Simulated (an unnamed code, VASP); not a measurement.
Two plane-wave programs on TiCo

```
Co Ti
1.0
     2.99675    0.01588   -0.02273
     0.01588    3.02476    0.00428
    -0.02273    0.00428    2.99407
Co Ti
1 1
Direct
  0.98121 0.99273 0.00468
  0.48086 0.48695 0.51672
```

Alike in both runs: task single point; functional PBE; k mesh 7 × 7 × 7; occupations fermi-dirac, width 0.05 eV; collinear spin.

|  | VASP | unnamed code |
| --- | --- | --- |
| version | VASP 6.6.1 | unnamed-code development build |
| potentials or method | VASP PAW PBE potentials, release 64 (Co, Ti_sv), cutoff 600 eV | scalar-relativistic |

VASP gave:

| Quantity | Value |
| --- | --- |
| net moment per atom (μB) | 0.42 |
| size of the moment on the site where the two differ most (μB) | 0.95 |

Question: Estimate the unnamed code's values.

Answer: net moment per atom (μB): 0.42; size of the moment on the site where the two differ most (μB): 1.00.

Site moments also hang on the region over which each program counts them. The functional is the same, so the differences come from potentials, cutoffs and numerics.
